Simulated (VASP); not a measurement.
# In12HSe12 (a cell with a defect) in VASP: notebook

Runs on In12HSe12 (a cell with a defect). Level: PBEsol. Tasks: single point.

Everything below comes from runs of VASP 6.6.1. Logs are shortened: lines on timing, memory, paths and dates and some standing lists are left out, and cuts for length are marked.

**1. The cell of the first run**

The cell holds a defect, 25 atoms: a = 7.947 Å, b = 11.921 Å, c = 8.447 Å, α = 76.40°, β = 76.40°, γ = 60.00°.

**2. Single point, PBEsol**

Input file INCAR:

```
ALGO     = Normal         # electronic algorithm
EDIFF    = 1E-6           # SCF threshold, eV
ENCUT    = 400            # plane-wave cutoff, eV
GGA      = PS             # functional
GGA_COMPAT= F            
ISIF     = 2              # what is computed and relaxed
ISMEAR   = -1             # smearing method
LASPH    = T              # aspherical terms in the spheres
LCHARG   = F              # write CHGCAR
LREAL    = F              # projectors in reciprocal space
LWAVE    = F              # write WAVECAR
NBANDS   = 132            # bands
NELECT   = 228.0        
NELM     = 120            # most SCF steps
PREC     = Accurate       # precision mode
SIGMA    = 0.01           # smearing width, eV
```

Input file KPOINTS:

```
k-points
0
Gamma
  1 1 1
```

Input file POSCAR:

```
In12HSe12
1.0
   -3.9736966600      6.8826445000      0.0000000000
  -11.9210899700      0.0000000000      0.0000000000
   -1.9868483300      1.1471074200      8.1298164600
In Se H
12 12 1
Direct
    0.4310079177      0.2988516967      0.3390973923
    0.5173896649      0.3168153764     -0.0045478652
    0.4248995877      0.6518454895      0.3380437250
    0.4994520296      0.6662051664     -0.0097149639
    0.4295639464      0.9784264563      0.3365558182
    0.5152545928      0.9868882503     -0.0097132702
    0.9328087422      0.3070798832      0.3311754889
    1.0297930252      0.3094816166     -0.0136699179
    0.9305625253      0.6473118887      0.3360096624
    1.0088262312      0.6584588846     -0.0062603585
    0.9330729953      0.9753478910      0.3378215348
    1.0137682292      0.9871950386     -0.0078005859
    0.2127374093      0.1102777744      0.8223809958
    0.0714826307      0.0731587548      0.4991104649
    0.2072744458      0.4491047437      0.8393478201
    0.0738295096      0.4049191874      0.4888156740
    0.2025118110      0.7844080879      0.8240647458
    0.0712992888      0.7388722971      0.5037566001
    0.7077222733      0.1159084179      0.8293871797
    0.5762562028      0.0677318764      0.5046371973
    0.7051766358      0.4503743949      0.8334416919
    0.5735148148      0.4108664362      0.4955748843
    0.7076464124      0.7820582530      0.8264422212
    0.5730772626      0.7414025400      0.4983472491
    0.6431800826      0.4293022737      0.6616604669
```

Potentials or basis: VASP PAW PBE potentials, release 64 (In_d, Se, H).

Command:

```
> cat potpaw_PBE.64/In_d/POTCAR potpaw_PBE.64/Se/POTCAR potpaw_PBE.64/H/POTCAR > POTCAR
> mpirun -np 1 vasp_gam > vasp.out
```

OUTCAR:

```text
EDIFF = 1E-6
   ENCUT = 400
   GGA = PS
   ISIF = 2
   ISMEAR = -1
   LASPH = T
   LREAL = F
   NELECT = 228.0
   NELM = 120
   PREC = Accurate

 ion  position               nearest neighbor table
   1  0.431  0.299  0.339-  20 2.58  16 2.59  22 2.80   2 2.80   5 3.83  11 3.92   7 3.93   7 4.02

   2  0.517  0.317  0.995-  19 2.64  15 2.64  21 2.65   1 2.80  12 3.94   8 3.94   6 3.95   8 4.01

   3  0.425  0.652  0.338-  18 2.62  22 2.64  24 2.65   4 2.84  11 3.88   5 3.91   9 3.96   9 3.99

   4  0.499  0.666  0.990-  17 2.61  23 2.62  21 2.73   3 2.84  12 3.84   6 3.89  10 3.94  10 4.01

   5  0.430  0.978  0.337-  24 2.62  14 2.63  20 2.69   6 2.83   1 3.83   3 3.91   7 3.93  11 3.96
                             9 3.96  11 3.99
   6  0.515  0.987  0.990-  19 2.64  13 2.65  23 2.66   5 2.83   8 3.85   4 3.89  10 3.92   2 3.95
                            12 3.97  12 3.98
   7  0.933  0.307  0.331-  14 2.61  22 2.65  16 2.67   8 2.83   1 3.93   5 3.93  11 3.94   1 4.02

   8  0.030  0.309  0.986-  13 2.61  15 2.62  21 2.71   7 2.83   6 3.85  12 3.90   2 3.94   2 4.01

   9  0.931  0.647  0.336-  24 2.63  16 2.64  18 2.67  10 2.80  11 3.92   3 3.96   5 3.96   3 3.99

  10  0.009  0.658  0.994-  17 2.63  23 2.64  15 2.65   9 2.80   6 3.92  12 3.94   4 3.94   4 4.01

  11  0.933  0.975  0.338-  18 2.62  20 2.64  14 2.68  12 2.82   3 3.88   9 3.92   1 3.92   7 3.94
                             5 3.96   5 3.99
  12  0.014  0.987  0.992-  13 2.64  19 2.65  17 2.66  11 2.82   4 3.84   8 3.90  10 3.94   2 3.94
                             6 3.97   6 3.98
  13  0.213  0.110  0.822-   8 2.61  12 2.64   6 2.65
  14  0.071  0.073  0.499-   7 2.61   5 2.63  11 2.68
  15  0.207  0.449  0.839-   8 2.62   2 2.64  10 2.65
  16  0.074  0.405  0.489-   1 2.59   9 2.64   7 2.67
  17  0.203  0.784  0.824-   4 2.61  10 2.63  12 2.66
  18  0.071  0.739  0.504-   3 2.62  11 2.62   9 2.67
  19  0.708  0.116  0.829-   6 2.64   2 2.64  12 2.65
  20  0.576  0.068  0.505-   1 2.58  11 2.64   5 2.69
  21  0.705  0.450  0.833-  25 1.74   2 2.65   8 2.71   4 2.73
  22  0.574  0.411  0.496-  25 1.72   3 2.64   7 2.65   1 2.80
  23  0.708  0.782  0.826-   4 2.62  10 2.64   6 2.66
  24  0.573  0.741  0.498-   5 2.62   9 2.63   3 2.65
  25  0.643  0.429  0.662-  22 1.72  21 1.74

  LATTYP: Found a triclinic cell.
 ALAT       =     7.9473933122
 B/A-ratio  =     3.5733837635
 C/A-ratio  =     1.2766236247
 COS(alpha) =     0.0253107468
 COS(beta)  =     0.5874871692
 COS(gamma) =     0.7695786913

  Lattice vectors:

 A1 = (  -3.9736966600,   6.8826445000,   0.0000000000)
 A2 = (  -3.9736966700,  22.9421483400,  16.2596329200)
 A3 = (  -1.9868483300,   5.7355370800,  -8.1298164600)

Analysis of symmetry for initial positions (statically):
=====================================================================
 Subroutine PRICEL returns:
 Original cell was already a primitive cell.

 Routine SETGRP: Setting up the symmetry group for a
 triclinic supercell.

 Subroutine GETGRP returns: Found  1 space group operations
 (whereof  1 operations were pure point group operations)
 out of a pool of  2 trial point group operations.

The static configuration has the point symmetry C_1 .

Analysis of symmetry for dynamics (positions and initial velocities):
=====================================================================
 Subroutine PRICEL returns:
 Original cell was already a primitive cell.

 Routine SETGRP: Setting up the symmetry group for a
 triclinic supercell.

 Subroutine GETGRP returns: Found  1 space group operations
 (whereof  1 operations were pure point group operations)
 out of a pool of  2 trial point group operations.

The dynamic configuration has the point symmetry C_1 .

 Subroutine INISYM returns: Found  1 space group operations
 (whereof  1 operations are pure point group operations),
 and found     1 'primitive' translations

----------------------------------------------------------------------------------------

                                     Primitive cell

  volume of cell :     667.0403

  direct lattice vectors                    reciprocal lattice vectors
    -3.973696660  6.882644500  0.000000000     0.000000000  0.145292990 -0.020500668
   -11.921089970  0.000000000  0.000000000    -0.083884947 -0.048430997 -0.013667112
    -1.986848330  1.147107420  8.129816460     0.000000000  0.000000000  0.123004007

  length of vectors
     7.947393312 11.921089970  8.447327234     0.146732172  0.097821448  0.123004007

  position of ions in fractional coordinates (direct lattice)
     0.431007918  0.298851697  0.339097392
     0.517389665  0.316815376  0.995452135
     0.424899588  0.651845489  0.338043725
     0.499452030  0.666205166  0.990285036
     0.429563946  0.978426456  0.336555818
     0.515254593  0.986888250  0.990286730
[... 17 lines left out ...]
     0.573077263  0.741402540  0.498347249
     0.643180083  0.429302274  0.661660467

  ion indices of the primitive-cell ions
   primitive index   ion index
                 1           1
                 2           2
                 3           3
                 4           4
                 5           5
                 6           6
[... 17 lines left out ...]
                24          24
                25          25

----------------------------------------------------------------------------------------

 KPOINTS: k-points

Automatic generation of k-mesh.
 Grid dimensions read from file:
 generate k-points for:    1    1    1

 Generating k-lattice:

  Cartesian coordinates                     Fractional coordinates (reciprocal lattice)
     0.000000000  0.145292990 -0.020500668     1.000000000  0.000000000 -0.000000000
    -0.083884947 -0.048430997 -0.013667112    -0.000000000  1.000000000  0.000000000
     0.000000000  0.000000000  0.123004007     0.000000000  0.000000000  1.000000000

  Length of vectors
     0.146732172  0.097821448  0.123004007

  Shift w.r.t. Gamma in fractional coordinates (k-lattice)
     0.000000000  0.000000000  0.000000000

 Subroutine IBZKPT returns following result:
 ===========================================

 Found      1 irreducible k-points:

 Following reciprocal coordinates:
            Coordinates               Weight
  0.000000  0.000000  0.000000      1.000000
   k-points           NKPTS =      1   k-points in BZ     NKDIM =      1   number of bands    NBANDS=    132
   number of dos      NEDOS =    301   number of ions     NIONS =     25
   total plane-waves  NPLWV = 241920
   dimension x,y,z NGX =    54 NGY =   80 NGZ =   56
   dimension x,y,z NGXF=   108 NGYF=  160 NGZF=  112
   ions per type =              12  12   1
   NGX,Y,Z   is equivalent  to a cutoff of  11.30, 11.16, 11.02 a.u.
   NGXF,Y,Z  is equivalent  to a cutoff of  22.59, 22.31, 22.04 a.u.
 SYSTEM =  unknown system
   PREC   = accura    normal or accurate (medium, high low for compatibility)
   ISTART =      0    job   : 0-new  1-cont  2-samecut
   ICHARG =      2    charge: 1-file 2-atom 10-const
   ISPIN  =      1    spin polarized calculation?
   LNONCOLLINEAR =      F non collinear calculations
   LSORBIT =      F    spin-orbit coupling
   LASPH  =      T    aspherical Exc in radial PAW
   ENCUT  =  400.0 eV  29.40 Ry    5.42 a.u.  12.96 19.44 13.78*2*pi/ulx,y,z
   NELM   =    120;   NELMIN=  2; NELMDL= -5     # of ELM steps
   EDIFF  = 0.1E-05   stopping-criterion for ELM
   LREAL  =      F    real-space projection
   EDIFFG = 0.1E-04   stopping-criterion for IOM
   NSW    =      0    number of steps for IOM
   IBRION =     -1    ionic relax: 0-MD 1-quasi-New 2-CG
   NFREE  =      0    steps in history (QN), initial steepest desc. (CG)
   ISIF   =      2    stress and relaxation
   ISYM   =      2    0-nonsym 1-usesym 2-fastsym
   POTIM  = 0.5000    time-step for ionic-motion
   TEBEG  =    0.0;   TEEND  =   0.0 temperature during run
   PSTRESS=    0.0 pullay stress
   NELECT =     228.0000    total number of electrons
   NUPDOWN=      -1.0000    fix difference up-down
   EMIN   =  10.00;   EMAX   =-10.00  energy-range for DOS
   EFERMI =   0.00;   METHOD = LEGACY
   ISMEAR =    -1;   SIGMA  =   0.01  broadening in eV -4-tet -1-fermi 0-gaus
   EFERMI_NEDOS =   21; number of points for ismear=-14 and -15
   IALGO  =     38    algorithm
   IMIX   =      4    mixing-type and parameters
     AMIX     =   0.40;   BMIX     =  1.00
     AMIX_MAG =   1.60;   BMIX_MAG =  1.00
  volume/ion in A,a.u.               =      26.68       180.06
  Fermi-wavevector in a.u.,A,eV,Ry     =   1.144640  2.163057 17.826378  1.310202
  Thomas-Fermi vector in A             =   2.281332
   LORBIT       =      0    0 simple, 1 ext, 2 COOP (PROOUT), +10 PAW based schemes
   GGA     = PS    functional components
   LHFCALC =     F    Hartree Fock is set to
   AEXX    =    0.0000 exact exchange contribution
   IVDW    =     0    specifies the selected vdW correction
   LEPSILON=     F    determine dielectric tensor
   LRPA    =     F    only Hartree local field effects (RPA)
 non-spin polarized calculation
  energy-cutoff  :      400.00
  volume of cell :      667.04
 maximum number of plane-waves:      6055
 NGX is ok and might be reduce to    50

 number of electron     227.9999987 magnetization

 Free energy of the ion-electron system (eV)
  ---------------------------------------------------
  ext. energy  EPLUGINS =         0.00000000
  ---------------------------------------------------
  free energy    TOTEN  =       -98.39399284 eV

  energy without entropy =      -98.39399284  energy(sigma->0) =      -98.39399284

 E-fermi :   3.8686     XC(G=0):  -9.3522

 val. band max:        3.6113650832   @ k =   0.0000   0.0000   0.0000
 cond. band min:       5.2299261684   @ k =   0.0000   0.0000   0.0000
 fundamental gap:      1.6185610852
 Fermi energy:         3.8686067556

 k-point     1 :       0.0000    0.0000    0.0000
  band No.  band energies     occupation
      1     -10.5185      2.00000
      2     -10.4333      2.00000
      3     -10.3981      2.00000
      4     -10.3838      2.00000
      5     -10.3627      2.00000
      6     -10.3509      2.00000
[... 118 lines left out ...]
    125       6.8210      0.00000
    126       6.8243      0.00000
 [bands above 126 left out]

------------------------ aborting loop because EDIFF is reached ----------------------------------------

  FORCE on cell =-STRESS in cart. coord.  units (eV):
  Direction    XX          YY          ZZ          XY          YZ          ZX
  --------------------------------------------------------------------------------------
  -------------------------------------------------------------------------------------
  Total        1.8849952      6.2375345    -11.1597411     -6.2403128      3.9190264      6.4444799
  in kB        4.5276078     14.9820589    -26.8048053    -14.9887320      9.4131880     15.4791252
  external PRESSURE =      -2.4317129 kB  Pullay stress =       0.0000000 kB

 VOLUME and BASIS-vectors are now :
 -----------------------------------------------------------------------------
  energy-cutoff  :      400.00
  volume of cell :      667.04
      direct lattice vectors                 reciprocal lattice vectors
    -3.973696660  6.882644500  0.000000000     0.000000000  0.145292990 -0.020500668
   -11.921089970  0.000000000  0.000000000    -0.083884947 -0.048430997 -0.013667112
    -1.986848330  1.147107420  8.129816460     0.000000000  0.000000000  0.123004007

 POSITION                                       TOTAL-FORCE (eV/Angst)
 -----------------------------------------------------------------------------------
     -5.94907      3.35546      2.75680         0.000673      0.000803     -0.020923
     -7.81055      4.70290      8.09284        -0.006763      0.004632      0.020254
    -10.13077      3.31221      2.74823        -0.005543      0.000492     -0.017364
    -11.89411      4.57351      8.05084         0.007040      0.004135      0.016713
    -14.03955      3.34260      2.73614         0.000388     -0.003802     -0.019055
    -15.77980      4.68228      8.05085        -0.003568      0.001444      0.016879
[... 17 lines left out ...]
    -12.10570      4.51594      4.05147        -0.001527      0.002039      0.015191
     -8.98817      5.18578      5.37918        -0.007332      0.001122      0.005049
 -----------------------------------------------------------------------------------
    total drift:                                0.000560      0.000996     -0.001924

  FREE ENERGIE OF THE ION-ELECTRON SYSTEM (eV)
  ---------------------------------------------------
  free  energy   TOTEN  =       -98.3939928403 eV

  energy  without entropy=      -98.3939928403  energy(sigma->0) =      -98.39399284
```

It took 4.5 min on 1 thread of Intel Xeon 8481C, shared host; peak memory 0.52 GiB.

What came out:

- Free energy: -98.3940 eV
- Largest force: 0.022 eV/Å

Forces on the atoms (eV/Å):
```
In   0.001  0.001 -0.021
In  -0.007  0.005  0.020
In  -0.006  0.000 -0.017
In   0.007  0.004  0.017
In   0.000 -0.004 -0.019
In  -0.004  0.001  0.017
In  -0.001  0.005 -0.016
In  -0.003 -0.005  0.012
In   0.003 -0.004 -0.018
In   0.002  0.004  0.018
In  -0.004 -0.003 -0.018
In   0.001  0.000  0.017
Se   0.005 -0.001 -0.020
Se   0.001  0.002  0.018
Se  -0.003 -0.005 -0.012
Se  -0.001  0.000  0.017
Se   0.001 -0.004 -0.020
Se   0.002  0.002  0.020
Se   0.000  0.000 -0.016
Se   0.001  0.006  0.019
Se   0.004 -0.003 -0.011
Se   0.008 -0.002  0.010
Se   0.002 -0.001 -0.018
Se  -0.002  0.002  0.015
H   -0.007  0.001  0.005
```

Caveat: the k points lie up to 0.83 Å⁻¹ apart, too coarse for converged energies, forces and pressures; the cell carries a net charge on a neutralising background, which shifts energy and pressure; the cell is charged against a uniform background, so pressure and absolute levels hang on convention; the PAW data sets were made with another functional, which shifts forces and pressure a little; spin-orbit coupling is left out, which moves the levels of the heavy elements.

**3. Single point, PBEsol**

Input file INCAR:

```
SYSTEM = In12HSe12
ALGO = Normal ; EDIFF = 1E-6
ENCUT = 400 ; GGA = PS
GGA_COMPAT = .False. ; ISIF = 2
ISMEAR = -1 ; LASPH = .True.
LCHARG = .False. ; LREAL = .False.
LWAVE = .False. ; NBANDS = 132
NELECT = 228.0 ; NELM = 120
PREC = Accurate ; SIGMA = 0.01
```

Input file KPOINTS:

```
k-points
0
Gamma
  1 1 1
  0 0 0
```

Input file POSCAR:

```
In12HSe12
1.0
   -3.9736966600      6.8826445000      0.0000000000
  -11.9210899700      0.0000000000      0.0000000000
   -1.9868483300      1.1471074200      8.1298164600
In Se H
12 12 1
Direct
    0.4335701450      0.2970675714      0.3436100325
    0.5205654471      0.3150785589      0.0002637514
    0.4279220125      0.6498348032      0.3428679456
    0.5023922348      0.6641603519     -0.0049964155
    0.4319783447      0.9765021231      0.3412136446
    0.5180002527      0.9850124486     -0.0051299242
    0.9354435127      0.3049546772      0.3360395880
    1.0328115856      0.3072723585     -0.0090452384
    0.9330837218      0.6453843233      0.3410211294
    1.0114955556      0.6565575095     -0.0012623366
    0.9359529512      0.9733189895      0.3428078256
    1.0170791206      0.9850197537     -0.0028349928
    0.2157034046      0.1082195560      0.8267330858
    0.0741686965      0.0711839476      0.5042819039
    0.2100065673      0.4471664526      0.8446917848
    0.0764161053      0.4028902355      0.4935441444
    0.2053437230      0.7823505977      0.8287897154
    0.0742306285      0.7367315670      0.5086403512
    0.7107581122      0.1140049290      0.8346525828
    0.5790933378      0.0658287682      0.5089675216
    0.7082251264      0.4484649219      0.8376363435
    0.5759834174      0.4088543925      0.5005041705
    0.7105197585      0.7800949255      0.8311451000
    0.5755091963      0.7395913319      0.5034165142
    0.6455717277      0.4274146144      0.6671424426
```

Potentials or basis: VASP PAW PBE potentials, release 64 (In_d, Se, H).

Command:

```
> cat potpaw_PBE.64/In_d/POTCAR potpaw_PBE.64/Se/POTCAR potpaw_PBE.64/H/POTCAR > POTCAR
> mpirun -np 1 vasp_gam > vasp.out
```

Wall time 2.3 min (1 thread of Intel Xeon 8481C, shared host); peak memory 0.52 GiB.

It converged, with:

| Property | Result |
| --- | --- |
| Free energy | -98.3940 eV |
| Largest force | 0.026 eV/Å |

Forces in eV/Å, atoms in the order of the input:
```
In  -0.008  0.006 -0.010
In   0.003 -0.004  0.026
In   0.006 -0.005 -0.014
In   0.002 -0.001  0.018
In  -0.004  0.001 -0.017
In  -0.003  0.005  0.020
In   0.000 -0.006 -0.017
In  -0.003 -0.002  0.020
In   0.000 -0.005 -0.017
In  -0.003  0.000  0.019
In   0.000  0.005 -0.019
In   0.001 -0.002  0.017
Se   0.003  0.000 -0.019
Se   0.002  0.004  0.017
Se   0.002 -0.004 -0.020
Se  -0.003  0.002  0.014
Se   0.001 -0.002 -0.015
Se  -0.003  0.000  0.015
Se   0.006 -0.004 -0.019
Se   0.004 -0.004  0.019
Se  -0.012  0.008  0.005
Se   0.007  0.002  0.000
Se   0.002 -0.001 -0.016
Se  -0.003  0.010  0.010
H    0.000 -0.002 -0.017
```

Levels at points of the mesh, in eV from the Fermi level:
| k point | band 112 | band 113 | band 114 | band 115 | band 116 | band 117 |
| --- | --- | --- | --- | --- | --- | --- |
| (0.00, 0.00, 0.00) | -0.58 | -0.52 | -0.28 | 1.34 | 1.83 | 1.86 |

Caveat: the k points lie up to 0.83 Å⁻¹ apart, too coarse for converged energies, forces and pressures; the cell carries a net charge on a neutralising background, which shifts energy and pressure; the cell is charged against a uniform background, so pressure and absolute levels hang on convention; the PAW data sets were made with another functional, which shifts forces and pressure a little; spin-orbit coupling is left out, which moves the levels of the heavy elements.
